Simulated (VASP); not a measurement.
# F (C2/c) in VASP: single point with r2SCAN0

Aim: the single point of F with r2SCAN0.

Everything below comes from runs of VASP 6.6.1. Logs are shortened: lines on timing, memory, paths and dates and some standing lists are left out, and cuts for length are marked.

## 1. The cell of the first run

It takes space group C2/c (No. 15, monoclinic). Conventional cell: a = 4.946 Å, b = 3.231 Å, c = 6.535 Å, α = 90.00°, β = 90.38°, γ = 90.00°. Within 1.9 Å of F (site symmetry 1) lie 1 F at 1.40 Å.

## 2. Single point, r2SCAN0

POSCAR

```
F
1.0
    2.4704060226     -1.6156446729      0.1165140155
    2.4704060226      1.6156446729      0.1165140155
   -0.2647424438      0.0000000000      6.5292187134
F
4
Direct
    0.5941752474      0.9046440903      0.5964352601
    0.0953559097      0.4058247526      0.9035647399
    0.4058247526      0.0953559097      0.4035647399
    0.9046440903      0.5941752474      0.0964352601
```

INCAR.step1

```
PREC = Accurate
ENCUT = 520
EDIFF = 1E-5
ISMEAR = 0
SIGMA = 0.01
LREAL = F
LASPH = T
NELM = 80
ALGO = Normal
ISIF = 2
LWAVE = T
NBANDS = 22
GGA = PE
KPAR = 4
```

INCAR.step2

```
PREC = Accurate
ENCUT = 520
EDIFF = 1E-6
ISMEAR = 0
SIGMA = 0.01
LREAL = F
LASPH = T
NELM = 80
ALGO = Normal
ISIF = 2
LWAVE = F
LCHARG = T
METAGGA = R2SCAN
LHFCALC = T
AEXX = 0.25
LMIXTAU = T
PRECFOCK = Normal
LVHAR = T
NBANDS = 22
ISTART = 1
KPAR = 4
```

KPOINTS

```
Automatic mesh
0
Gamma
  6 6 4
```

Potentials or basis: VASP PAW PBE potentials, release 64 (F).

The run is started by

```bash
> cat potpaw_PBE.64/F/POTCAR > POTCAR
> cp INCAR.step1 INCAR
> mpirun -np 4 vasp_std > vasp.out
> cp INCAR.step2 INCAR
> mpirun -np 4 vasp_std > vasp.out
```

OUTCAR:

```text
PREC = Accurate
   ENCUT = 520
   EDIFF = 1E-6
   ISMEAR = 0
   LREAL = F
   LASPH = T
   NELM = 80
   ISIF = 2
   METAGGA = R2SCAN
   LHFCALC = T
   AEXX = 0.25
   PRECFOCK = Normal
   ISTART = 1

 ion  position               nearest neighbor table
   1  0.594  0.905  0.596-   3 1.40
   2  0.095  0.406  0.904-   4 1.40
   3  0.406  0.095  0.404-   1 1.40
   4  0.905  0.594  0.096-   2 1.40

  LATTYP: Found a base centered monoclinic cell.
 ALAT       =     4.9463042496
 B/A-ratio  =     0.6532734710
 C/A-ratio  =     1.3211042993
 COS(beta)  =    -0.0066038012

  Lattice vectors:

 A1 = (  -2.4704060226,   1.6156446729,  -0.1165140155)
 A2 = (  -2.4704060226,  -1.6156446729,  -0.1165140155)
 A3 = (  -0.2647424438,   0.0000000000,   6.5292187134)

Analysis of symmetry for initial positions (statically):
=====================================================================
 Subroutine PRICEL returns:
 Original cell was already a primitive cell.

 Routine SETGRP: Setting up the symmetry group for a
 base centered monoclinic supercell.

 Subroutine GETGRP returns: Found  4 space group operations
 (whereof  2 operations were pure point group operations)
 out of a pool of  4 trial point group operations.

The static configuration has the point symmetry S_2 .
 The point group associated with its full space group is C_2h.

Analysis of symmetry for dynamics (positions and initial velocities):
=====================================================================
 Subroutine PRICEL returns:
 Original cell was already a primitive cell.

 Routine SETGRP: Setting up the symmetry group for a
 base centered monoclinic supercell.

 Subroutine GETGRP returns: Found  4 space group operations
 (whereof  2 operations were pure point group operations)
 out of a pool of  4 trial point group operations.

The dynamic configuration has the point symmetry S_2 .
 The point group associated with its full space group is C_2h.

 Subroutine INISYM returns: Found  4 space group operations
 (whereof  2 operations are pure point group operations),
 and found     1 'primitive' translations

----------------------------------------------------------------------------------------

                                     Primitive cell

  volume of cell :      52.2198

  direct lattice vectors                    reciprocal lattice vectors
     2.470406023 -1.615644673  0.116514015     0.202009562 -0.309473988  0.008190950
     2.470406023  1.615644673  0.116514015     0.202009562  0.309473988  0.008190950
    -0.264742444  0.000000000  6.529218713    -0.007209728  0.000000000  0.152865346

  length of vectors
     2.954113935  2.954113935  6.534583810     0.369660796  0.369660796  0.153035271

  position of ions in fractional coordinates (direct lattice)
     0.594175247  0.904644090  0.596435260
     0.095355910  0.405824753  0.903564740
     0.405824753  0.095355910  0.403564740
     0.904644090  0.594175247  0.096435260

  ion indices of the primitive-cell ions
   primitive index   ion index
                 1           1
                 2           2
                 3           3
                 4           4

----------------------------------------------------------------------------------------

 KPOINTS: Automatic mesh

Automatic generation of k-mesh.
 Grid dimensions read from file:
 generate k-points for:    6    6    4

 Generating k-lattice:

  Cartesian coordinates                     Fractional coordinates (reciprocal lattice)
     0.033668260 -0.051578998  0.001365158     0.166666667 -0.000000000  0.000000000
     0.033668260  0.051578998  0.001365158    -0.000000000  0.166666667  0.000000000
    -0.001802432  0.000000000  0.038216337    -0.000000000 -0.000000000  0.250000000

  Length of vectors
     0.061610133  0.061610133  0.038258818

  Shift w.r.t. Gamma in fractional coordinates (k-lattice)
     0.000000000  0.000000000  0.000000000

 Subroutine IBZKPT returns following result:
 ===========================================

 Found     47 irreducible k-points:

 Following reciprocal coordinates:
            Coordinates               Weight
  0.000000  0.000000  0.000000      1.000000
  0.166667  0.000000  0.000000      4.000000
  0.333333  0.000000  0.000000      4.000000
  0.500000  0.000000  0.000000      2.000000
  0.166667  0.166667  0.000000      2.000000
  0.333333  0.166667  0.000000      4.000000
[... 16 lines left out ...]
 -0.333333  0.166667  0.250000      4.000000
 -0.166667  0.166667  0.250000      4.000000
 [... further k-points ...]
   k-points           NKPTS =     47   k-points in BZ     NKDIM =    144   number of bands    NBANDS=     22
   number of dos      NEDOS =    301   number of ions     NIONS =      4
   total plane-waves  NPLWV =  28800
   dimension x,y,z NGX =    24 NGY =   24 NGZ =   50
   dimension x,y,z NGXF=    48 NGYF=   48 NGZF=  100
   ions per type =               4
   NGX,Y,Z   is equivalent  to a cutoff of  13.51, 13.51, 12.72 a.u.
   NGXF,Y,Z  is equivalent  to a cutoff of  27.01, 27.01, 25.44 a.u.
 SYSTEM =  unknown system
   PREC   = accura    normal or accurate (medium, high low for compatibility)
   ISTART =      1    job   : 0-new  1-cont  2-samecut
   ICHARG =      0    charge: 1-file 2-atom 10-const
   ISPIN  =      1    spin polarized calculation?
   LNONCOLLINEAR =      F non collinear calculations
   LSORBIT =      F    spin-orbit coupling
   LASPH  =      T    aspherical Exc in radial PAW
   ENCUT  =  520.0 eV  38.22 Ry    6.18 a.u.   5.49  5.49 12.15*2*pi/ulx,y,z
   NELM   =     80;   NELMIN=  2; NELMDL=  0     # of ELM steps
   EDIFF  = 0.1E-05   stopping-criterion for ELM
   LREAL  =      F    real-space projection
   EDIFFG = 0.1E-04   stopping-criterion for IOM
   NSW    =      0    number of steps for IOM
   IBRION =     -1    ionic relax: 0-MD 1-quasi-New 2-CG
   NFREE  =      0    steps in history (QN), initial steepest desc. (CG)
   ISIF   =      2    stress and relaxation
   ISYM   =      3    0-nonsym 1-usesym 2-fastsym
   POTIM  = 0.5000    time-step for ionic-motion
   TEBEG  =    0.0;   TEEND  =   0.0 temperature during run
   PSTRESS=    0.0 pullay stress
   NELECT =      28.0000    total number of electrons
   NUPDOWN=      -1.0000    fix difference up-down
   EMIN   =  10.00;   EMAX   =-10.00  energy-range for DOS
   EFERMI =   0.00;   METHOD = LEGACY
   ISMEAR =     0;   SIGMA  =   0.01  broadening in eV -4-tet -1-fermi 0-gaus
   EFERMI_NEDOS =   21; number of points for ismear=-14 and -15
   IALGO  =     38    algorithm
   IMIX   =      1    mixing-type and parameters
     AMIX     =   0.40;   BMIX     =  1.00
     AMIX_MAG =   1.60;   BMIX_MAG =  1.00
  volume/ion in A,a.u.               =      13.05        88.10
  Fermi-wavevector in a.u.,A,eV,Ry     =   1.329992  2.513321 24.067067  1.768880
  Thomas-Fermi vector in A             =   2.459113
   LORBIT       =      0    0 simple, 1 ext, 2 COOP (PROOUT), +10 PAW based schemes
   METAGGA = R2SCAN    functional components
   LHFCALC =     T    Hartree Fock is set to
   PRECFOCK=normal    Normal, Fast or Accurate (Low or Medium for compatibility)
   ENCUT4O =  -1.0   cutoff for four orbital integrals eV
   NKREDX  =     1    reduce k-point grid by
   NKREDY  =     1    reduce k-point grid by
   NKREDZ  =     1    reduce k-point grid by
   AEXX    =    0.2500 exact exchange contribution
   HFSCREEN=    0.0000 screening length (either q_TF or 0.3 A-1)
   HFSCREENC=   0.0000 screening length for correlation (either q_TF or 0.3 A-1)
   ENCUTFOCK=  -1.0 apply spherical cutoff to Coloumb kernel
   IVDW    =     0    specifies the selected vdW correction
   LEPSILON=     F    determine dielectric tensor
   LRPA    =     F    only Hartree local field effects (RPA)
 non-spin polarized calculation
 Gauss-broadening in eV      SIGMA  =   0.01
  energy-cutoff  :      520.00
  volume of cell :       52.22
 maximum number of plane-waves:      1424
 NGX is ok and might be reduce to    24

 number of electron      28.0000018 magnetization

 Free energy of the ion-electron system (eV)
  ---------------------------------------------------
  ext. energy  EPLUGINS =         0.00000000
  ---------------------------------------------------
  free energy    TOTEN  =       -18.32987561 eV

  energy without entropy =      -18.32987561  energy(sigma->0) =      -18.32987561

 E-fermi :  -6.9686     XC(G=0):  -6.9902

 val. band max:       -7.0712554505   @ k =   0.0000   0.0000   0.0000
 cond. band min:       0.4112679320   @ k =   0.0000   0.0000   0.0000
 fundamental gap:      7.4825233825
 Fermi energy:        -6.9685909642

 k-point     1 :       0.0000    0.0000    0.0000
  band No.  band energies     occupation
      1     -34.5691      2.00000
      2     -34.3616      2.00000
      3     -27.7332      2.00000
      4     -27.1732      2.00000
      5     -13.0480      2.00000
      6     -11.8937      2.00000
[... 14 lines left out ...]
     21      18.8659      0.00000
     22      19.9501      0.00000

 k-point     2 :       0.1667    0.0000    0.0000
  band No.  band energies     occupation
      1     -34.5109      2.00000
      2     -34.3302      2.00000
      3     -27.6842      2.00000
      4     -27.2003      2.00000
      5     -13.0226      2.00000
      6     -11.9845      2.00000
[... 14 lines left out ...]
     21      17.2872      0.00000
     22      19.1195      0.00000

 k-point     3 :       0.3333    0.0000    0.0000
  band No.  band energies     occupation
      1     -34.3826      2.00000
      2     -34.2768      2.00000
      3     -27.5603      2.00000
      4     -27.2825      2.00000
      5     -12.9396      2.00000
      6     -12.2953      2.00000
[... 14 lines left out ...]
     21      16.1634      0.00000
     22      16.5359      0.00000
[... 476 lines left out ...]
 k-point    23 :      -0.3333    0.1667    0.2500
  band No.  band energies     occupation
      1     -34.2923      2.00000
      2     -34.2753      2.00000
      3     -27.4344      2.00000
      4     -27.3884      2.00000
      5     -12.6815      2.00000
      6     -12.4967      2.00000
[... 14 lines left out ...]
     21      14.6315      0.00000
     22      16.7631      0.00000

 k-point    24 :      -0.1667    0.1667    0.2500
  band No.  band energies     occupation
      1     -34.4012      2.00000
      2     -34.3167      2.00000
      3     -27.5496      2.00000
      4     -27.3262      2.00000
      5     -12.8464      2.00000
      6     -12.2832      2.00000
[... 14 lines left out ...]
     21      16.3550      0.00000
     22      16.5991      0.00000

 [... further k-points ...]
[... 5 lines left out ...]
  --------------------------------------------------------------------------------------
  -------------------------------------------------------------------------------------
  Total        0.0976082     -0.1658868     -1.3209754      0.0000000      0.0000000      0.0626020
  in kB        2.9947575     -5.0896409    -40.5293981      0.0000000      0.0000000      1.9207189
  external PRESSURE =     -14.2080938 kB  Pullay stress =       0.0000000 kB

 VOLUME and BASIS-vectors are now :
 -----------------------------------------------------------------------------
  energy-cutoff  :      520.00
  volume of cell :       52.22
      direct lattice vectors                 reciprocal lattice vectors
     2.470406023 -1.615644673  0.116514015     0.202009562 -0.309473988  0.008190950
     2.470406023  1.615644673  0.116514015     0.202009562  0.309473988  0.008190950
    -0.264742444  0.000000000  6.529218713    -0.007209728  0.000000000  0.152865346

 POSITION                                       TOTAL-FORCE (eV/Angst)
 -----------------------------------------------------------------------------------
      3.54479      0.50161      4.06889         0.029795      0.305140     -0.659116
      0.99891      0.50161      5.95797        -0.029795      0.305140      0.659116
      1.13128     -0.50161      2.69336        -0.029795     -0.305140      0.659116
      3.67716     -0.50161      0.80428         0.029795     -0.305140     -0.659116
 -----------------------------------------------------------------------------------
    total drift:                               -0.000000      0.000000      0.000001

  FREE ENERGIE OF THE ION-ELECTRON SYSTEM (eV)
  ---------------------------------------------------
  free  energy   TOTEN  =       -18.3298756068 eV

  energy  without entropy=      -18.3298756068  energy(sigma->0) =      -18.32987561
```

Wall time 52 min (4 MPI ranks of Intel Xeon Platinum 8259CL at 2.50GHz (Skylake/Cascade Lake), shared host); peak memory 0.22 GiB.

What came out:

```yaml
Free_energy: -18.3299 eV
Pressure: -1.4 GPa
Largest_force: 0.727 eV/Å
Band_gap_on_the_k_mesh: 7.48 eV
```

Forces on the atoms (eV/Å):
```
F    0.030  0.305 -0.659
F   -0.030  0.305  0.659
F   -0.030 -0.305  0.659
F    0.030 -0.305 -0.659
```

Stress tensor (GPa, compression positive):
```
 0.30  0.00  0.19
 0.00 -0.51  0.00
 0.19  0.00 -4.05
```

Caveat: the PAW data sets were made with another functional, which shifts forces and pressure a little. A k mesh can miss the band edges.
